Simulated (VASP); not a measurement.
Input of a VASP 6.6.1 run:

Contents of INCAR:

```
SYSTEM = Ru
PREC = Accurate
ENCUT = 500
EDIFF = 1E-6
ISMEAR = 0
SIGMA = 0.1
LREAL = .FALSE.
LASPH = .TRUE.
NELM = 120
ALGO = Normal
ISIF = 2
LWAVE = .FALSE.
LCHARG = .TRUE.
GGA = PE
LELF = .TRUE.
LVHAR = .TRUE.
NBANDS = 21
GGA_COMPAT = .FALSE.
```

The input KPOINTS:

```
regular mesh
0
G
  18 18 10
  0 0 0
```

File POSCAR:

```
Ru
1.0
    2.7198287511      0.0000000000      0.0000000000
   -1.3599143756      2.3554407924      0.0000000000
    0.0000000000      0.0000000000      4.2967647717
Ru
2
Direct
    0.3333333333      0.6666666667      0.2500000000
    0.6666666667      0.3333333333      0.7500000000
```

Potentials or basis: VASP PAW PBE potentials, release 64 (Ru_pv).

Run with:

```console
$ cat potpaw_PBE.64/Ru_pv/POTCAR > POTCAR
$ mpirun -np 1 vasp_std > vasp.out
```

What does it give for the band gap on the k mesh?

Zero (bands 14 and 15 overlap by 3.07 eV).

Predict the pressure.

0.0 GPa.

Cost: the PBE single point behind this (2 atoms in its input) took 80 s (wall time) on one MPI rank of Intel Xeon (Emerald Rapids). The host was shared with other jobs, which can slow a run.
